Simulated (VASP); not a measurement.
Write the native input for VASP 6.6.1 that does the following.

```yaml
Task: single point
Functional: PBE
Dispersion: D3(BJ)
Potentials_or_basis: VASP PAW PBE potentials, release 64 (Sn_d, O)
Cutoff: 520 eV
k_mesh: 6 × 8 × 1
Occupations: gaussian, width 0.02 eV
Spin: no spin polarisation
Dipole_correction: yes
Further_INCAR_settings: ALGO = Normal; EDIFF = 1e-06; NBANDS = 50; NELMDL = -8
```

The structure of SnO lies in POSCAR:

```
SnO
1.0
    3.9330666562      0.0000000000      0.0000000000
    0.0000000000      3.3775818249      0.0000000000
    0.0000000000      0.0000000000     43.2584298320
Sn O
4 4
Direct
    0.1286299400      0.2500000000      0.4587168974
    0.6278703502      0.7500000000      0.3972251437
    0.8713700600      0.7500000000      0.6027595534
    0.3779001618      0.2500000000      0.5412649058
    0.4331325451      0.7500000000      0.4436953055
    0.9324053560      0.2500000000      0.4122861690
    0.5688394889      0.2500000000      0.5877337180
    0.0713173804      0.7500000000      0.5563183072
```

The input as run:

INCAR

```
  PREC = Accurate
  ENCUT = 520
  EDIFF = 1E-6
  ISMEAR = 0
  SIGMA = 0.02
  LREAL = False
  LASPH = True
  NELM = 120
  ALGO = Normal
  ISIF = 2
  LWAVE = False
  LCHARG = True
  LDIPOL = True
  IDIPOL = 3
  DIPOL = 0.5 0.5 0.500
  GGA = PE
  IVDW = 12
  LELF = True
  LVHAR = True
  LVACPOTAV = True
  NBANDS = 50
  GGA_COMPAT = False
  NELMDL = -8
```

KPOINTS

```
regular mesh
0
Gamma
  6 8 1
```

Potentials or basis: VASP PAW PBE potentials, release 64 (Sn_d, O).

The run is started by

```bash
$ cat potpaw_PBE.64/Sn_d/POTCAR potpaw_PBE.64/O/POTCAR > POTCAR
$ mpirun -np 1 vasp_std > vasp.out
```

Results of the run:

```yaml
Largest_force: 0.148 eV/Å
Band_gap_on_the_k_mesh: 1.58 eV
Dispersion_energy_per_atom: -0.172 eV
Ionisation_potential_of_the_upper_face: 4.89 eV
```

Caveat: spin-orbit coupling is left out, which moves the levels of the heavy elements.

Run time: 43 min on 1 thread of Intel Xeon 8259CL, on a shared host, peak memory 0.85 GiB.
